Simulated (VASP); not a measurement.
# Ga3Sb (I4/mmm) in VASP: a series of runs

The runs below take Ga3Sb through single point, with PBEsol+D3(BJ).

All numbers are computed with VASP 6.6.1; they aren't measurements. Logs are shortened: lines on timing, memory, paths and dates and some standing lists are left out, and cuts for length are marked.

### Step 1. The cell of the first run

It takes space group I4/mmm (No. 139, tetragonal). Conventional cell: a = 4.114 Å, b = 4.114 Å, c = 9.637 Å, α = 90.00°, β = 90.00°, γ = 90.00°. Within 3.8 Å of Ga (site symmetry -4m2) lie 8 Ga at 2.91 to 3.17 Å and 4 Sb at 3.17 Å. Within 3.8 Å of Ga (site symmetry 4/mmm) lie 4 Sb at 2.91 Å and 8 Ga at 3.17 Å. Within 3.8 Å of Sb (site symmetry 4/mmm) lie 12 Ga at 2.91 to 3.17 Å.

### Step 2. Single point, PBEsol+D3(BJ) (20.39 Å³/atom)

INCAR

```
ALGO     = Fast           # electronic algorithm
EDIFF    = 1E-7           # SCF threshold, eV
ENCUT    = 520            # plane-wave cutoff, eV
GGA      = PS             # functional
ISIF     = 2              # what is computed and relaxed
ISMEAR   = 0              # smearing method
IVDW     = 12             # dispersion correction
LASPH    = True           # aspherical terms in the spheres
LCHARG   = True           # write CHGCAR
LELF     = True           # ELF
LREAL    = False          # projectors in reciprocal space
LVHAR    = True         
LWAVE    = False          # write WAVECAR
NBANDS   = 30             # bands
NELM     = 80             # most SCF steps
PREC     = Accurate       # precision mode
SIGMA    = 0.15           # smearing width, eV
```

KPOINTS

```
k-points
0
Gamma
  14 14 14
```

POSCAR

```
Ga3Sb
1.0
   -2.0572479214      2.0572479214      4.8186918062
    2.0572479214     -2.0572479214      4.8186918062
    2.0572479214      2.0572479214     -4.8186918062
Ga Sb
3 1
Direct
    0.7500000000      0.2500000000      0.5000000000
    0.2500000000      0.7500000000      0.5000000000
    0.5000000000      0.5000000000      0.0000000000
    0.0000000000      0.0000000000      0.0000000000
```

Potentials or basis: VASP PAW PBE potentials, release 64 (Ga_d, Sb).

Launch:

```bash
$ cat potpaw_PBE.64/Ga_d/POTCAR potpaw_PBE.64/Sb/POTCAR > POTCAR
$ mpirun -np 1 vasp_std > vasp.out
```

OUTCAR:

```text
EDIFF = 1E-7
   ENCUT = 520
   GGA = PS
   ISIF = 2
   ISMEAR = 0
   IVDW = 12
   LASPH = True
   LREAL = False
   NELM = 80
   PREC = Accurate
 IVDW          = 12

 ion  position               nearest neighbor table
   1  0.750  0.250  0.500-   2 2.91   2 2.91   2 2.91   2 2.91   4 3.17   4 3.17   4 3.17   4 3.17

   2  0.250  0.750  0.500-   1 2.91   1 2.91   1 2.91   1 2.91   4 3.17   4 3.17   4 3.17   4 3.17

   3  0.500  0.500  0.000-   4 2.91   4 2.91   4 2.91   4 2.91
   4  0.000  0.000  0.000-   3 2.91   3 2.91   3 2.91   3 2.91   2 3.17   1 3.17   2 3.17   2 3.17
                             1 3.17   1 3.17   2 3.17   1 3.17

  LATTYP: Found a body centered tetragonal cell.
 ALAT       =     4.1144958428
 C/A-ratio  =     2.3423000000

  Lattice vectors:

 A1 = (  -2.0572479214,   2.0572479214,   4.8186918062)
 A2 = (   2.0572479214,  -2.0572479214,   4.8186918062)
 A3 = (   2.0572479214,   2.0572479214,  -4.8186918062)

Analysis of symmetry for initial positions (statically):
=====================================================================
 Subroutine PRICEL returns:
 Original cell was already a primitive cell.

 Routine SETGRP: Setting up the symmetry group for a
 body centered tetragonal supercell.

 Subroutine GETGRP returns: Found 16 space group operations
 (whereof 16 operations were pure point group operations)
 out of a pool of 16 trial point group operations.

The static configuration has the point symmetry D_4h.

Analysis of symmetry for dynamics (positions and initial velocities):
=====================================================================
 Subroutine PRICEL returns:
 Original cell was already a primitive cell.

 Routine SETGRP: Setting up the symmetry group for a
 body centered tetragonal supercell.

 Subroutine GETGRP returns: Found 16 space group operations
 (whereof 16 operations were pure point group operations)
 out of a pool of 16 trial point group operations.

The dynamic configuration has the point symmetry D_4h.

 Subroutine INISYM returns: Found 16 space group operations
 (whereof 16 operations are pure point group operations),
 and found     1 'primitive' translations

----------------------------------------------------------------------------------------

                                     Primitive cell

  volume of cell :      81.5760

  direct lattice vectors                    reciprocal lattice vectors
    -2.057247921  2.057247921  4.818691806     0.000000000  0.243043143  0.103762602
     2.057247921 -2.057247921  4.818691806     0.243043143  0.000000000  0.103762602
     2.057247921  2.057247921 -4.818691806     0.243043143  0.243043143  0.000000000

  length of vectors
     5.628883437  5.628883437  5.628883437     0.264266242  0.264266242  0.343714909

  position of ions in fractional coordinates (direct lattice)
     0.750000000  0.250000000  0.500000000
     0.250000000  0.750000000  0.500000000
     0.500000000  0.500000000  0.000000000
     0.000000000  0.000000000  0.000000000

  ion indices of the primitive-cell ions
   primitive index   ion index
                 1           1
                 2           2
                 3           3
                 4           4

----------------------------------------------------------------------------------------

 KPOINTS: k-points

Automatic generation of k-mesh.
 Grid dimensions read from file:
 generate k-points for:   14   14   14

 Generating k-lattice:

  Cartesian coordinates                     Fractional coordinates (reciprocal lattice)
     0.000000000  0.017360224  0.007411614     0.071428571 -0.000000000  0.000000000
     0.017360224  0.000000000  0.007411614    -0.000000000  0.071428571  0.000000000
     0.017360224  0.017360224  0.000000000     0.000000000  0.000000000  0.071428571

  Length of vectors
     0.018876160  0.018876160  0.024551065

  Shift w.r.t. Gamma in fractional coordinates (k-lattice)
     0.000000000  0.000000000  0.000000000

 Subroutine IBZKPT returns following result:
 ===========================================

 Found    244 irreducible k-points:

 Following reciprocal coordinates:
            Coordinates               Weight
  0.000000  0.000000  0.000000      1.000000
  0.071429 -0.000000  0.000000      8.000000
  0.142857 -0.000000  0.000000      8.000000
  0.214286  0.000000  0.000000      8.000000
  0.285714  0.000000 -0.000000      8.000000
  0.357143 -0.000000  0.000000      8.000000
[... 16 lines left out ...]
  0.214286  0.142857  0.000000     16.000000
  0.285714  0.142857 -0.000000     16.000000
 [... further k-points ...]
   k-points           NKPTS =    244   k-points in BZ     NKDIM =    244   number of bands    NBANDS=     30
   number of dos      NEDOS =    301   number of ions     NIONS =      4
   total plane-waves  NPLWV =  74088
   dimension x,y,z NGX =    42 NGY =   42 NGZ =   42
   dimension x,y,z NGXF=    84 NGYF=   84 NGZF=   84
   ions per type =               3   1
   NGX,Y,Z   is equivalent  to a cutoff of  12.40, 12.40, 12.40 a.u.
   NGXF,Y,Z  is equivalent  to a cutoff of  24.81, 24.81, 24.81 a.u.
 SYSTEM =  unknown system
   PREC   = accura    normal or accurate (medium, high low for compatibility)
   ISTART =      0    job   : 0-new  1-cont  2-samecut
   ICHARG =      2    charge: 1-file 2-atom 10-const
   ISPIN  =      1    spin polarized calculation?
   LNONCOLLINEAR =      F non collinear calculations
   LSORBIT =      F    spin-orbit coupling
   LASPH  =      T    aspherical Exc in radial PAW
   ENCUT  =  520.0 eV  38.22 Ry    6.18 a.u.  10.47 10.47 10.47*2*pi/ulx,y,z
   NELM   =     80;   NELMIN=  2; NELMDL= -5     # of ELM steps
   EDIFF  = 0.1E-06   stopping-criterion for ELM
   LREAL  =      F    real-space projection
   EDIFFG = 0.1E-05   stopping-criterion for IOM
   NSW    =      0    number of steps for IOM
   IBRION =     -1    ionic relax: 0-MD 1-quasi-New 2-CG
   NFREE  =      0    steps in history (QN), initial steepest desc. (CG)
   ISIF   =      2    stress and relaxation
   ISYM   =      2    0-nonsym 1-usesym 2-fastsym
   POTIM  = 0.5000    time-step for ionic-motion
   TEBEG  =    0.0;   TEEND  =   0.0 temperature during run
   PSTRESS=    0.0 pullay stress
   NELECT =      44.0000    total number of electrons
   NUPDOWN=      -1.0000    fix difference up-down
   EMIN   =  10.00;   EMAX   =-10.00  energy-range for DOS
   EFERMI =   0.00;   METHOD = LEGACY
   ISMEAR =     0;   SIGMA  =   0.15  broadening in eV -4-tet -1-fermi 0-gaus
   EFERMI_NEDOS =   21; number of points for ismear=-14 and -15
   IALGO  =     68    algorithm
   IMIX   =      4    mixing-type and parameters
     AMIX     =   0.40;   BMIX     =  1.00
     AMIX_MAG =   1.60;   BMIX_MAG =  1.00
  volume/ion in A,a.u.               =      20.39       137.63
  Fermi-wavevector in a.u.,A,eV,Ry     =   1.332616  2.518278 24.162104  1.775865
  Thomas-Fermi vector in A             =   2.461537
   LORBIT       =      0    0 simple, 1 ext, 2 COOP (PROOUT), +10 PAW based schemes
   GGA     = PS    functional components
   LHFCALC =     F    Hartree Fock is set to
   AEXX    =    0.0000 exact exchange contribution
   IVDW    =    12    specifies the selected vdW correction
   LEPSILON=     F    determine dielectric tensor
   LRPA    =     F    only Hartree local field effects (RPA)
 non-spin polarized calculation
 RMM-DIIS sequential band-by-band and
 Gauss-broadening in eV      SIGMA  =   0.15
  energy-cutoff  :      520.00
  volume of cell :       81.58
 maximum number of plane-waves:      2222
 NGX is ok and might be reduce to    42

 number of electron      43.9999990 magnetization

 Free energy of the ion-electron system (eV)
  ---------------------------------------------------
  ext. energy  EPLUGINS =         0.00000000
  ---------------------------------------------------
  free energy    TOTEN  =       -14.30188917 eV

  energy without entropy =      -14.28264733  energy(sigma->0) =      -14.29226825

 E-fermi :   6.6162     XC(G=0): -10.9875

 val. band max:        6.6038396409   @ k =  -0.2143   0.2143   0.0000
 cond. band min:       6.6172713629   @ k =  -0.2857  -0.4286   0.0714
 fundamental gap:      0.0134317220
 Fermi energy:         6.6161827999

 k-point     1 :       0.0000    0.0000    0.0000
  band No.  band energies     occupation
      1      -8.3315      2.00000
      2      -8.2814      2.00000
      3      -8.2487      2.00000
      4      -8.2057      2.00000
      5      -8.2057      2.00000
      6      -8.1982      2.00000
[... 22 lines left out ...]
     29      15.1129      0.00000
     30      15.8111      0.00000

 k-point     2 :       0.0714   -0.0000    0.0000
  band No.  band energies     occupation
      1      -8.3272      2.00000
      2      -8.2797      2.00000
      3      -8.2451      2.00000
      4      -8.2111      2.00000
      5      -8.2099      2.00000
      6      -8.1986      2.00000
[... 22 lines left out ...]
     29      15.5949      0.00000
     30      16.2246      0.00000

 k-point     3 :       0.1429   -0.0000    0.0000
  band No.  band energies     occupation
      1      -8.3146      2.00000
      2      -8.2752      2.00000
      3      -8.2353      2.00000
      4      -8.2208      2.00000
      5      -8.2148      2.00000
      6      -8.1977      2.00000
[... 22 lines left out ...]
     29      15.4269      0.00000
     30      15.8131      0.00000

 k-point     4 :       0.2143    0.0000    0.0000
  band No.  band energies     occupation
      1      -8.2943      2.00000
      2      -8.2697      2.00000
      3      -8.2300      2.00000
      4      -8.2222      2.00000
      5      -8.2134      2.00000
      6      -8.1991      2.00000
[... 22 lines left out ...]
     29      14.4095      0.00000
     30      14.6066      0.00000

 k-point     5 :       0.2857    0.0000   -0.0000
  band No.  band energies     occupation
      1      -8.2685      2.00000
      2      -8.2646      2.00000
      3      -8.2373      2.00000
      4      -8.2128      2.00000
      5      -8.2031      2.00000
      6      -8.1990      2.00000
[... 22 lines left out ...]
     29      13.4191      0.00000
     30      13.5110      0.00000
[... 526 lines left out ...]
     29      15.4644      0.00000
     30      16.2024      0.00000

 k-point    22 :       0.1429    0.1429    0.0000
  band No.  band energies     occupation
      1      -8.3052      2.00000
      2      -8.2722      2.00000
      3      -8.2338      2.00000
      4      -8.2281      2.00000
      5      -8.2180      2.00000
      6      -8.1998      2.00000
[... 22 lines left out ...]
     29      13.1589      0.00000
     30      15.0512      0.00000

 k-point    23 :       0.2143    0.1429    0.0000
  band No.  band energies     occupation
      1      -8.2939      2.00000
      2      -8.2693      2.00000
      3      -8.2365      2.00000
      4      -8.2274      2.00000
      5      -8.2071      2.00000
      6      -8.1994      2.00000
[... 22 lines left out ...]
     29      12.4328      0.00000
     30      14.2663      0.00000

 k-point    24 :       0.2857    0.1429   -0.0000
  band No.  band energies     occupation
      1      -8.2812      2.00000
      2      -8.2628      2.00000
      3      -8.2400      2.00000
      4      -8.2213      2.00000
      5      -8.2072      2.00000
      6      -8.1984      2.00000
[... 22 lines left out ...]
     29      11.9495      0.00000
     30      14.5887      0.00000

 [... further k-points ...]

------------------------ aborting loop because EDIFF is reached ----------------------------------------

 Edisp (eV)   -1.43862

 E8    (eV) :    -0.9943

  FORCE on cell =-STRESS in cart. coord.  units (eV):
  Direction    XX          YY          ZZ          XY          YZ          ZX
  --------------------------------------------------------------------------------------
  -------------------------------------------------------------------------------------
  Total      -1.07318    -1.07318    -1.17412     0.00000     0.00000     0.00000
  in kB     -21.07767   -21.07767   -23.06001     0.00000     0.00000     0.00000
  external pressure =      -21.74 kB  Pullay stress =        0.00 kB

 VOLUME and BASIS-vectors are now :
 -----------------------------------------------------------------------------
  energy-cutoff  :      520.00
  volume of cell :       81.58
      direct lattice vectors                 reciprocal lattice vectors
    -2.057247921  2.057247921  4.818691806     0.000000000  0.243043143  0.103762602
     2.057247921 -2.057247921  4.818691806     0.243043143  0.000000000  0.103762602
     2.057247921  2.057247921 -4.818691806     0.243043143  0.243043143  0.000000000

 POSITION                                       TOTAL-FORCE (eV/Angst)
 -----------------------------------------------------------------------------------
      0.00000      2.05725      2.40935        -0.000000     -0.000000     -0.000000
      2.05725      0.00000      2.40935         0.000000      0.000000      0.000000
      0.00000      0.00000      4.81869        -0.000000      0.000000      0.000000
      0.00000      0.00000      0.00000        -0.000000      0.000000      0.000000
 -----------------------------------------------------------------------------------
    total drift:                               -0.000000      0.000000      0.000000

  FREE ENERGIE OF THE ION-ELECTRON SYSTEM (eV)
  ---------------------------------------------------
  free  energy   TOTEN  =       -15.7405087711 eV

  energy  without entropy=      -15.7212669342  energy(sigma->0) =      -15.73088785
```

Run time: 6.8 min. Hardware: 1 thread of Intel Xeon 6975P-C (Granite Rapids), shared host; peak memory 0.64 GiB.

What came out:

| Quantity | Value |
| --- | --- |
| Free energy | -15.7405 eV |
| Pressure | -2.2 GPa |
| Band gap on the k mesh | zero (bands 22 and 23 overlap by 4.54 eV) |
| Dispersion energy per atom | -0.360 eV |

Levels at points of the mesh, in eV from the Fermi level:
```tsv
k point	band 20	band 21	band 22	band 23	band 24	band 25
(0.00, 0.00, 0.00)	-1.89	-1.89	-1.30	-0.28	-0.28	1.25
(0.50, 0.00, 0.00)	-0.69	-0.23	0.03	0.70	1.54	2.32
(0.50, 0.50, 0.00)	-5.14	-4.36	-1.08	-0.51	0.05	0.81
(0.50, 0.50, 0.50)	-2.97	-1.84	1.96	2.41	2.41	3.39
```

Caveat: the PAW data sets were made with another functional, which shifts forces and pressure a little; spin-orbit coupling is left out, which moves the levels of the heavy elements.

(Continued in part 2 of 2.)
